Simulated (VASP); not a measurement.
# Sn (P2_1/c) in VASP: single point with PBE

Aim: the single point of Sn with PBE.

All numbers are computed with VASP 6.6.1; they aren't measurements. Logs are shortened: lines on timing, memory, paths and dates and some standing lists are left out, and cuts for length are marked.

## 1. The cell of the first run

The structure is monoclinic, space group P2_1/c (No. 14). Conventional cell: a = 6.126 Å, b = 6.659 Å, c = 6.652 Å, α = 90.00°, β = 114.40°, γ = 90.00°. Within 4.4 Å of Sn (site symmetry -1) lie 6 Sn at 3.34 to 3.67 Å. Sn (site symmetry 1) has 9 Sn at 3.34 to 4.41 Å within 4.5 Å.

## 2. Single point, PBE

Input file INCAR:

```
  PREC = Accurate
  ENCUT = 500
  EDIFF = 1E-6
  ISMEAR = 0
  SIGMA = 0.1
  LREAL = False
  LASPH = True
  NELM = 120
  ALGO = Normal
  ISIF = 2
  LWAVE = False
  LCHARG = False
  GGA = PE
  NBANDS = 51
  GGA_COMPAT = False
```

Input file KPOINTS:

```
regular mesh
0
Gamma
  4 4 4
```

Input file POSCAR:

```
Sn
1.0
    6.1263136056      0.0000000000      0.0000000000
    0.0000000000      6.6588256654      0.0000000000
   -2.7479853209      0.0000000000      6.0579018104
Sn
6
Direct
    0.0000000000      0.0000000000      0.0000000000
    0.0000000000      0.5000000000      0.5000000000
    0.4250000000      0.3600000000      0.2650000000
    0.5750000000      0.8600000000      0.2350000000
    0.5750000000      0.6400000000      0.7350000000
    0.4250000000      0.1400000000      0.7650000000
```

Potentials or basis: VASP PAW PBE potentials, release 64 (Sn_d).

On the command line:

```
$ cat potpaw_PBE.64/Sn_d/POTCAR > POTCAR
$ mpirun -np 1 vasp_std > vasp.out
```

OUTCAR:

```text
PREC = Accurate
   ENCUT = 500
   EDIFF = 1E-6
   ISMEAR = 0
   LREAL = False
   LASPH = True
   NELM = 120
   ISIF = 2
   GGA = PE

 ion  position               nearest neighbor table
   1  0.000  0.000  0.000-   4 3.34   6 3.34   5 3.44   3 3.44   6 3.67   4 3.67
   2  0.000  0.500  0.500-   5 3.34   3 3.34   6 3.44   4 3.44   3 3.67   5 3.67
   3  0.425  0.360  0.265-   2 3.34   5 3.42   1 3.44   4 3.48   4 3.48   6 3.63   6 3.63   2 3.67

   4  0.575  0.860  0.235-   1 3.34   6 3.42   2 3.44   3 3.48   3 3.48   5 3.63   5 3.63   1 3.67

   5  0.575  0.640  0.735-   2 3.34   3 3.42   1 3.44   6 3.48   6 3.48   4 3.63   4 3.63   2 3.67

   6  0.425  0.140  0.765-   1 3.34   4 3.42   2 3.44   5 3.48   5 3.48   3 3.63   3 3.63   1 3.67

  LATTYP: Found a simple monoclinic cell.
 ALAT       =     6.1263136056
 B/A-ratio  =     1.0869221026
 C/A-ratio  =     1.0858140041
 COS(beta)  =    -0.4131043283

  Lattice vectors:

 A1 = (   6.1263136056,   0.0000000000,   0.0000000000)
 A2 = (   0.0000000000,   6.6588256654,   0.0000000000)
 A3 = (  -2.7479853209,   0.0000000000,   6.0579018104)

Analysis of symmetry for initial positions (statically):
=====================================================================
 Subroutine PRICEL returns:
 Original cell was already a primitive cell.

 Routine SETGRP: Setting up the symmetry group for a
 simple monoclinic supercell.

 Subroutine GETGRP returns: Found  4 space group operations
 (whereof  2 operations were pure point group operations)
 out of a pool of  4 trial point group operations.

The static configuration has the point symmetry S_2 .
 The point group associated with its full space group is C_2h.

Analysis of symmetry for dynamics (positions and initial velocities):
=====================================================================
 Subroutine PRICEL returns:
 Original cell was already a primitive cell.

 Routine SETGRP: Setting up the symmetry group for a
 simple monoclinic supercell.

 Subroutine GETGRP returns: Found  4 space group operations
 (whereof  2 operations were pure point group operations)
 out of a pool of  4 trial point group operations.

The dynamic configuration has the point symmetry S_2 .
 The point group associated with its full space group is C_2h.

 Subroutine INISYM returns: Found  4 space group operations
 (whereof  2 operations are pure point group operations),
 and found     1 'primitive' translations

----------------------------------------------------------------------------------------

                                     Primitive cell

  volume of cell :     247.1264

  direct lattice vectors                    reciprocal lattice vectors
     6.126313606  0.000000000  0.000000000     0.163230299  0.000000000  0.074044525
     0.000000000  6.658825665  0.000000000     0.000000000  0.150176630  0.000000000
    -2.747985321  0.000000000  6.057901810     0.000000000  0.000000000  0.165073656

  length of vectors
     6.126313606  6.658825665  6.652037107     0.179239287  0.150176630  0.165073656

  position of ions in fractional coordinates (direct lattice)
     0.000000000  0.000000000  0.000000000
     0.000000000  0.500000000  0.500000000
     0.425000000  0.360000000  0.265000000
     0.575000000  0.860000000  0.235000000
     0.575000000  0.640000000  0.735000000
     0.425000000  0.140000000  0.765000000

  ion indices of the primitive-cell ions
   primitive index   ion index
                 1           1
                 2           2
                 3           3
                 4           4
                 5           5
                 6           6

----------------------------------------------------------------------------------------

 KPOINTS: regular mesh

Automatic generation of k-mesh.
 Grid dimensions read from file:
 generate k-points for:    4    4    4

 Generating k-lattice:

  Cartesian coordinates                     Fractional coordinates (reciprocal lattice)
     0.040807575  0.000000000  0.018511131     0.250000000  0.000000000  0.000000000
     0.000000000  0.037544158  0.000000000     0.000000000  0.250000000  0.000000000
     0.000000000  0.000000000  0.041268414     0.000000000  0.000000000  0.250000000

  Length of vectors
     0.044809822  0.037544158  0.041268414

  Shift w.r.t. Gamma in fractional coordinates (k-lattice)
     0.000000000  0.000000000  0.000000000

 Subroutine IBZKPT returns following result:
 ===========================================

 Found     30 irreducible k-points:

 Following reciprocal coordinates:
            Coordinates               Weight
  0.000000  0.000000  0.000000      1.000000
  0.250000  0.000000 -0.000000      2.000000
  0.500000  0.000000 -0.000000      1.000000
  0.000000  0.250000  0.000000      2.000000
  0.250000  0.250000 -0.000000      4.000000
  0.500000  0.250000 -0.000000      2.000000
[... 16 lines left out ...]
  0.250000  0.000000  0.500000      2.000000
  0.500000  0.000000  0.500000      1.000000
 [... further k-points ...]
   k-points           NKPTS =     30   k-points in BZ     NKDIM =     30   number of bands    NBANDS=     51
   number of dos      NEDOS =    301   number of ions     NIONS =      6
   total plane-waves  NPLWV = 120000
   dimension x,y,z NGX =    48 NGY =   50 NGZ =   50
   dimension x,y,z NGXF=    96 NGYF=  100 NGZF=  100
   ions per type =               6
   NGX,Y,Z   is equivalent  to a cutoff of  13.03, 12.48, 12.50 a.u.
   NGXF,Y,Z  is equivalent  to a cutoff of  26.05, 24.97, 24.99 a.u.
 SYSTEM =  unknown system
   PREC   = accura    normal or accurate (medium, high low for compatibility)
   ISTART =      0    job   : 0-new  1-cont  2-samecut
   ICHARG =      2    charge: 1-file 2-atom 10-const
   ISPIN  =      1    spin polarized calculation?
   LNONCOLLINEAR =      F non collinear calculations
   LSORBIT =      F    spin-orbit coupling
   LASPH  =      T    aspherical Exc in radial PAW
   ENCUT  =  500.0 eV  36.75 Ry    6.06 a.u.  11.17 12.14 12.13*2*pi/ulx,y,z
   NELM   =    120;   NELMIN=  2; NELMDL= -5     # of ELM steps
   EDIFF  = 0.1E-05   stopping-criterion for ELM
   LREAL  =      F    real-space projection
   EDIFFG = 0.1E-04   stopping-criterion for IOM
   NSW    =      0    number of steps for IOM
   IBRION =     -1    ionic relax: 0-MD 1-quasi-New 2-CG
   NFREE  =      0    steps in history (QN), initial steepest desc. (CG)
   ISIF   =      2    stress and relaxation
   ISYM   =      2    0-nonsym 1-usesym 2-fastsym
   POTIM  = 0.5000    time-step for ionic-motion
   TEBEG  =    0.0;   TEEND  =   0.0 temperature during run
   PSTRESS=    0.0 pullay stress
   NELECT =      84.0000    total number of electrons
   NUPDOWN=      -1.0000    fix difference up-down
   EMIN   =  10.00;   EMAX   =-10.00  energy-range for DOS
   EFERMI =   0.00;   METHOD = LEGACY
   ISMEAR =     0;   SIGMA  =   0.10  broadening in eV -4-tet -1-fermi 0-gaus
   EFERMI_NEDOS =   21; number of points for ismear=-14 and -15
   IALGO  =     38    algorithm
   IMIX   =      4    mixing-type and parameters
     AMIX     =   0.40;   BMIX     =  1.00
     AMIX_MAG =   1.60;   BMIX_MAG =  1.00
  volume/ion in A,a.u.               =      41.19       277.95
  Fermi-wavevector in a.u.,A,eV,Ry     =   1.142514  2.159039 17.760207  1.305338
  Thomas-Fermi vector in A             =   2.279212
   LORBIT       =      0    0 simple, 1 ext, 2 COOP (PROOUT), +10 PAW based schemes
   GGA     = PE    functional components
   LHFCALC =     F    Hartree Fock is set to
   AEXX    =    0.0000 exact exchange contribution
   IVDW    =     0    specifies the selected vdW correction
   LEPSILON=     F    determine dielectric tensor
   LRPA    =     F    only Hartree local field effects (RPA)
 non-spin polarized calculation
 Gauss-broadening in eV      SIGMA  =   0.10
  energy-cutoff  :      500.00
  volume of cell :      247.13
 maximum number of plane-waves:      6308
 NGX is ok and might be reduce to    48

 number of electron      84.0000009 magnetization

 Free energy of the ion-electron system (eV)
  ---------------------------------------------------
  ext. energy  EPLUGINS =         0.00000000
  ---------------------------------------------------
  free energy    TOTEN  =       -20.35485210 eV

  energy without entropy =      -20.31570424  energy(sigma->0) =      -20.33527817

 E-fermi :   3.9029     XC(G=0):  -8.3982

 val. band max:        3.8982364017   @ k =   0.0000   0.5000   0.5000
 cond. band min:       3.9098469318   @ k =   0.2500   0.2500  -0.0000
 fundamental gap:      0.0116105300
 Fermi energy:         3.9028635993

 k-point     1 :       0.0000    0.0000    0.0000
  band No.  band energies     occupation
      1     -17.6764      2.00000
      2     -17.6707      2.00000
      3     -17.6662      2.00000
      4     -17.6606      2.00000
      5     -17.6385      2.00000
      6     -17.6384      2.00000
[... 43 lines left out ...]
     50       7.0413      0.00000
     51       8.5807      0.00000

 k-point     2 :       0.2500    0.0000   -0.0000
  band No.  band energies     occupation
      1     -17.6737      2.00000
      2     -17.6729      2.00000
      3     -17.6659      2.00000
      4     -17.6604      2.00000
      5     -17.6394      2.00000
      6     -17.6390      2.00000
[... 43 lines left out ...]
     50       7.4229      0.00000
     51       7.9460      0.00000

 k-point     3 :       0.5000    0.0000   -0.0000
  band No.  band energies     occupation
      1     -17.6777      2.00000
      2     -17.6700      2.00000
      3     -17.6658      2.00000
      4     -17.6605      2.00000
      5     -17.6453      2.00000
      6     -17.6429      2.00000
[... 43 lines left out ...]
     50       7.7795      0.00000
     51       7.9017      0.00000
[... 1027 lines left out ...]
 k-point    23 :       0.2500    0.0000    0.5000
  band No.  band energies     occupation
      1     -17.6772      2.00000
      2     -17.6702      2.00000
      3     -17.6635      2.00000
      4     -17.6632      2.00000
      5     -17.6418      2.00000
      6     -17.6397      2.00000
[... 43 lines left out ...]
     50       6.7441      0.00000
     51       7.8323      0.00000

 k-point    24 :       0.5000    0.0000    0.5000
  band No.  band energies     occupation
      1     -17.6737      2.00000
      2     -17.6737      2.00000
      3     -17.6632      2.00000
      4     -17.6632      2.00000
      5     -17.6406      2.00000
      6     -17.6406      2.00000
[... 43 lines left out ...]
     50       7.3036      0.00000
     51       7.7004      0.00000

 [... further k-points ...]

------------------------ aborting loop because EDIFF is reached ----------------------------------------

  FORCE on cell =-STRESS in cart. coord.  units (eV):
  Direction    XX          YY          ZZ          XY          YZ          ZX
  --------------------------------------------------------------------------------------
  -------------------------------------------------------------------------------------
  Total       -8.7335071     -8.7412665     -7.4427331      0.0000000      0.0000000      0.6868687
  in kB      -56.6213425    -56.6716485    -48.2529567      0.0000000      0.0000000      4.4531285
  external PRESSURE =     -53.8486492 kB  Pullay stress =       0.0000000 kB

 VOLUME and BASIS-vectors are now :
 -----------------------------------------------------------------------------
  energy-cutoff  :      500.00
  volume of cell :      247.13
      direct lattice vectors                 reciprocal lattice vectors
     6.126313606  0.000000000  0.000000000     0.163230299  0.000000000  0.074044525
     0.000000000  6.658825665  0.000000000     0.000000000  0.150176630  0.000000000
    -2.747985321  0.000000000  6.057901810     0.000000000  0.000000000  0.165073656

 POSITION                                       TOTAL-FORCE (eV/Angst)
 -----------------------------------------------------------------------------------
      0.00000      0.00000      0.00000        -0.000000      0.000000      0.000000
     -1.37399      3.32941      3.02895        -0.000000      0.000000      0.000000
      1.87547      2.39718      1.60534        -0.017965     -0.085695      0.071752
      2.87685      5.72659      1.42361         0.017965     -0.085695     -0.071752
      1.50286      4.26165      4.45256         0.017965      0.085695     -0.071752
      0.50147      0.93224      4.63429        -0.017965      0.085695      0.071752
 -----------------------------------------------------------------------------------
    total drift:                               -0.000000     -0.000000      0.000000

  FREE ENERGIE OF THE ION-ELECTRON SYSTEM (eV)
  ---------------------------------------------------
  free  energy   TOTEN  =       -20.3548521039 eV

  energy  without entropy=      -20.3157042445  energy(sigma->0) =      -20.33527817
```

It took 11 min on 1 thread of Oxide Virtual Turin-like, shared host; peak memory 0.43 GiB.

Results:

```yaml
Free_energy: -20.3549 eV
Pressure: -5.4 GPa
Largest_force: 0.113 eV/Å
Band_gap_on_the_k_mesh: zero (bands 42 and 43 overlap by 1.03 eV)
```

Forces in eV/Å, atoms in the order of the input:
```
Sn   0.000  0.000  0.000
Sn   0.000  0.000  0.000
Sn  -0.018 -0.086  0.072
Sn   0.018 -0.086 -0.072
Sn   0.018  0.086 -0.072
Sn  -0.018  0.086  0.072
```

Stress tensor (GPa, compression positive):
```
-5.66  0.00  0.45
 0.00 -5.67  0.00
 0.45  0.00 -4.83
```

Levels at points of the mesh, in eV from the Fermi level:
| k point | band 38 | band 39 | band 40 | band 41 | band 42 | band 43 | band 44 | band 45 | band 46 | band 47 |
| --- | --- | --- | --- | --- | --- | --- | --- | --- | --- | --- |
| (0.00, 0.00, 0.00) | -2.20 | -1.50 | -1.48 | -1.20 | -0.20 | 0.31 | 0.55 | 0.70 | 1.01 | 1.08 |
| (0.50, 0.00, 0.00) | -2.44 | -1.74 | -1.43 | -0.39 | -0.14 | -0.03 | 1.14 | 1.53 | 1.54 | 1.61 |
| (0.00, 0.50, 0.00) | -2.45 | -1.58 | -1.58 | -0.68 | -0.68 | 0.06 | 0.06 | 0.76 | 0.76 | 2.41 |
| (0.50, 0.50, 0.00) | -2.35 | -0.63 | -0.63 | -0.31 | -0.31 | 0.74 | 0.74 | 1.57 | 1.57 | 1.88 |
| (0.00, 0.00, 0.50) | -2.50 | -1.63 | -1.63 | 0.01 | 0.01 | 0.38 | 0.38 | 0.88 | 0.88 | 2.62 |
| (0.50, 0.00, 0.50) | -2.32 | -1.17 | -1.17 | -0.40 | -0.40 | 0.07 | 0.07 | 1.46 | 1.46 | 2.35 |
| (0.00, 0.50, 0.50) | -2.28 | -0.17 | -0.17 | 0.00 | 0.00 | 0.84 | 0.84 | 0.92 | 0.92 | 1.37 |
| (0.50, 0.50, 0.50) | -2.24 | -0.45 | -0.45 | 0.02 | 0.02 | 1.08 | 1.08 | 1.68 | 1.68 | 1.73 |

Caveat: the cell stands under tension; spin-orbit coupling is left out, which moves the levels of the heavy elements.
